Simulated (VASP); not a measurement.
# HgTe (Fm-3m) in VASP: further runs, part 2 of 2

VASP 6.6.1. The steps go on from the part before.

### Step 3. Single point, PBEsol (Mg replaced by Hg, lengths x 0.981, strained)

File INCAR:

```
PREC = Accurate
ENCUT = 500
EDIFF = 1E-6
ISMEAR = 0
SIGMA = 0.1
LREAL = False
LASPH = True
NELM = 120
ALGO = Normal
ISIF = 2
LWAVE = False
LCHARG = True
GGA = PS
LELF = True
LVHAR = True
NBANDS = 16
GGA_COMPAT = False
```

File KPOINTS:

```
Automatic mesh
0
Gamma
  12 12 12
```

File POSCAR:

```
HgTe
1.0
    0.0000000000      2.9192664361      2.9192664361
    2.9192664361      0.0000000000      2.9192664361
    2.9192664361      2.9192664361      0.0000000000
Hg Te
1 1
Direct
    0.0000000000      0.0000000000      0.0000000000
    0.5000000000      0.5000000000      0.5000000000
```

Potentials or basis: VASP PAW PBE potentials, release 64 (Hg, Te).

Launch:

```bash
cat potpaw_PBE.64/Hg/POTCAR potpaw_PBE.64/Te/POTCAR > POTCAR
mpirun -np 1 vasp_std > vasp.out
```

OUTCAR:

```text
PREC = Accurate
   ENCUT = 500
   EDIFF = 1E-6
   ISMEAR = 0
   LREAL = False
   LASPH = True
   NELM = 120
   ISIF = 2
   GGA = PS

 ion  position               nearest neighbor table
   1  0.000  0.000  0.000-   2 2.92   2 2.92   2 2.92   2 2.92   2 2.92   2 2.92
   2  0.500  0.500  0.500-   1 2.92   1 2.92   1 2.92   1 2.92   1 2.92   1 2.92

  LATTYP: Found a face centered cubic cell.
 ALAT       =     5.8385328722

  Lattice vectors:

 A1 = (   0.0000000000,   2.9192664361,   2.9192664361)
 A2 = (   2.9192664361,   0.0000000000,   2.9192664361)
 A3 = (   2.9192664361,   2.9192664361,   0.0000000000)

Analysis of symmetry for initial positions (statically):
=====================================================================
 Subroutine PRICEL returns:
 Original cell was already a primitive cell.

 Routine SETGRP: Setting up the symmetry group for a
 face centered cubic supercell.

 Subroutine GETGRP returns: Found 48 space group operations
 (whereof 48 operations were pure point group operations)
 out of a pool of 48 trial point group operations.

The static configuration has the point symmetry O_h .

Analysis of symmetry for dynamics (positions and initial velocities):
=====================================================================
 Subroutine PRICEL returns:
 Original cell was already a primitive cell.

 Routine SETGRP: Setting up the symmetry group for a
 face centered cubic supercell.

 Subroutine GETGRP returns: Found 48 space group operations
 (whereof 48 operations were pure point group operations)
 out of a pool of 48 trial point group operations.

The dynamic configuration has the point symmetry O_h .

 Subroutine INISYM returns: Found 48 space group operations
 (whereof 48 operations are pure point group operations),
 and found     1 'primitive' translations

[... 104 lines left out ...]
   PSTRESS=    0.0 pullay stress
   NELECT =      18.0000    total number of electrons
   NUPDOWN=      -1.0000    fix difference up-down
   EMIN   =  10.00;   EMAX   =-10.00  energy-range for DOS
   EFERMI =   0.00;   METHOD = LEGACY
   ISMEAR =     0;   SIGMA  =   0.10  broadening in eV -4-tet -1-fermi 0-gaus
   EFERMI_NEDOS =   21; number of points for ismear=-14 and -15
   IALGO  =     38    algorithm
   IMIX   =      4    mixing-type and parameters
     AMIX     =   0.40;   BMIX     =  1.00
     AMIX_MAG =   1.60;   BMIX_MAG =  1.00
  volume/ion in A,a.u.               =      24.88       167.89
  Fermi-wavevector in a.u.,A,eV,Ry     =   1.166492  2.204351 18.513511  1.360705
  Thomas-Fermi vector in A             =   2.303005
   LORBIT       =      0    0 simple, 1 ext, 2 COOP (PROOUT), +10 PAW based schemes
   GGA     = PS    functional components
   LHFCALC =     F    Hartree Fock is set to
   AEXX    =    0.0000 exact exchange contribution
   IVDW    =     0    specifies the selected vdW correction
   LEPSILON=     F    determine dielectric tensor
   LRPA    =     F    only Hartree local field effects (RPA)
 non-spin polarized calculation
 Gauss-broadening in eV      SIGMA  =   0.10
  energy-cutoff  :      500.00
  volume of cell :       49.76
 maximum number of plane-waves:      1283
   NGX = 15   NGY = 15   NGZ = 15

 number of electron      17.9999997 magnetization

 Free energy of the ion-electron system (eV)
  ---------------------------------------------------
  ext. energy  EPLUGINS =         0.00000000
  ---------------------------------------------------
  free energy    TOTEN  =        -4.11738077 eV

  energy without entropy =       -4.11117892  energy(sigma->0) =       -4.11427984

 E-fermi :   5.7776     XC(G=0): -10.6772

 val. band max:        5.7470877963   @ k =   0.4167   0.2500   0.0000
 cond. band min:       5.8394882773   @ k =   0.3333   0.0000   0.0000
 fundamental gap:      0.0924004810
 Fermi energy:         5.7775632947

 k-point     1 :       0.0000    0.0000    0.0000
  band No.  band energies     occupation
      1      -7.2679      2.00000
      2      -1.4289      2.00000
      3      -1.4289      2.00000
      4      -1.3638      2.00000
      5      -1.3638      2.00000
      6      -1.3638      2.00000
[... 433 lines left out ...]
      3      -1.8464      2.00000
      4      -1.6318      2.00000
      5      -1.1194      2.00000
      6      -1.0819      2.00000
[... 8 lines left out ...]
     15      16.1740      0.00000
     16      16.8908      0.00000

 [... further k-points ...]
[... 5 lines left out ...]
  --------------------------------------------------------------------------------------
  -------------------------------------------------------------------------------------
  Total        2.0452550      2.0452550      2.0452550     -0.0000000     -0.0000000      0.0000000
  in kB       65.8577436     65.8577436     65.8577436     -0.0000000     -0.0000000      0.0000000
  external PRESSURE =      65.8577436 kB  Pullay stress =       0.0000000 kB

 VOLUME and BASIS-vectors are now :
 -----------------------------------------------------------------------------
  energy-cutoff  :      500.00
  volume of cell :       49.76
      direct lattice vectors                 reciprocal lattice vectors
     0.000000000  2.919266436  2.919266436    -0.171275905  0.171275905  0.171275905
     2.919266436  0.000000000  2.919266436     0.171275905 -0.171275905  0.171275905
     2.919266436  2.919266436  0.000000000     0.171275905  0.171275905 -0.171275905

 POSITION                                       TOTAL-FORCE (eV/Angst)
 -----------------------------------------------------------------------------------
      0.00000      0.00000      0.00000        -0.000000     -0.000000     -0.000000
      2.91927      2.91927      2.91927         0.000000      0.000000      0.000000
 -----------------------------------------------------------------------------------
    total drift:                               -0.000000      0.000000      0.000000

  FREE ENERGIE OF THE ION-ELECTRON SYSTEM (eV)
  ---------------------------------------------------
  free  energy   TOTEN  =        -4.1173807693 eV

  energy  without entropy=       -4.1111789176  energy(sigma->0) =       -4.11427984
```

Wall time 35 s (1 thread of AMD EPYC 7R43 (Zen 3), shared host); peak memory 0.17 GiB.

Results:

* Free energy: -4.1174 eV
* Pressure: 6.6 GPa
* Band gap on the k mesh: zero (bands 9 and 10 overlap by 3.28 eV)

Caveat: the cell differs from its parent crystal (Mg replaced by Hg, lengths x 0.981, strained); the cell stands under pressure; the PAW data sets were made with another functional, which shifts forces and pressure a little; spin-orbit coupling is left out, which moves the levels of the heavy elements.

The gap in the log of VASP goes by the Fermi energy; the results here count the filled bands.